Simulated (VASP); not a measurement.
Set up this calculation in VASP 6.6.1, as the native input.

* Task: single point
* Functional: PBE
* Potentials or basis: VASP PAW PBE potentials, release 64 (B, P)
* Cutoff: 420 eV
* k mesh: 12 × 12 × 1
* Occupations: gaussian, width 0.04 eV
* Spin: no spin polarisation
* Dipole correction: yes
* Further INCAR settings: ALGO = Normal; EDIFF = 1e-06; NBANDS = 11; NELMDL = -8

The structure of BP lies in POSCAR:

```
BP
1.0
    3.2128303409      0.0000000000      0.0000000000
   -1.6064151704      2.7823926933      0.0000000000
    0.0000000000      0.0000000000     18.6000000000
B P
1 1
Direct
    0.0000000000      0.0000000000      0.6288298412
    0.6666666667      0.3333333333      0.6287866077
```

The input as run:

INCAR

```
SYSTEM = BP
PREC = Accurate ; ENCUT = 420
EDIFF = 1E-6 ; ISMEAR = 0
SIGMA = 0.04 ; LREAL = .False.
LASPH = .True. ; NELM = 120
ALGO = Normal ; ISIF = 2
LWAVE = .False. ; LCHARG = .False.
LDIPOL = .True. ; IDIPOL = 3
DIPOL = 0.5 0.5 0.629 ; GGA = PE
NBANDS = 11 ; GGA_COMPAT = .False.
NELMDL = -8
```

KPOINTS

```
regular mesh
0
Gamma
  12 12 1
  0 0 0
```

Potentials or basis: VASP PAW PBE potentials, release 64 (B, P).

Launch:

```console
$ cat potpaw_PBE.64/B/POTCAR potpaw_PBE.64/P/POTCAR > POTCAR
$ mpirun -np 1 vasp_std > vasp.out
```

It gave:

```
Band gap on the k mesh : 0.91 eV
```

Wall time 79 s on 1 thread of Intel Xeon 8259CL, on a shared host, peak memory 0.25 GiB.
